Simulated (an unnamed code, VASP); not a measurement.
One calculation of In3B2H3, two programs

```xyz
8
Lattice="3.8944 0.0000 0.0000 -1.9472 3.3726 0.0000 0.0000 0.0000 8.8342" Properties=species:S:1:pos:R:3 pbc="T T T"
In    0.0000    2.2484    2.6511
In    0.0000    2.2484    6.1830
In    0.0000    0.0000    0.0000
B     1.9472    1.1242    0.0000
B     1.9472    1.1242    4.4171
H    -1.4118    3.0635    4.4171
H     0.0000    0.6182    4.4171
H     1.4118    3.0635    4.4171
```

Alike in both runs: functional PBE; k mesh 4 × 4 × 2; occupations gaussian, width 0.15 eV; no spin polarisation.

The unnamed code relaxed the structure, and its values are those at the end. VASP's run is a single point on that final structure, the one shown.

```csv
,VASP,unnamed code
version,VASP 6.6.1,unnamed code
potentials or method,"VASP PAW PBE potentials, release 64 (In_d, B, H)","scalar-relativistic, plane waves, PAW"
plane-wave cutoff (eV),500,420
valence electrons in the cell,48,48
```

|  | VASP | unnamed code | unnamed code less VASP |
| --- | --- | --- | --- |
| gap on the k mesh at the Fermi level (eV) | none | none | - |
| pressure (GPa) | -0.7 | -0.6 | +0.10 |
| rms of the force components (eV/Å) | 0.025 | 0.028 | +0.0031 |

A gap of «none» marks a metal or a gap that the smearing closes.

The k mesh is coarse, so the values compare programs but aren't converged.

Run times:

- unnamed code: 25 s of wall time on 1 thread of an Intel Xeon at 2.7 GHz, started by `dft run input.yaml --threads 1 --pin off --max-ram 2560MiB --backend cpu --events-out ev --progress --plain --runs-dir out`.

Each time is that of a single run on a host shared with other jobs, which can slow it. The unnamed code's time covers its whole relaxation, of 6 steps. The unnamed code was a development build. These times show the scale of the cost.
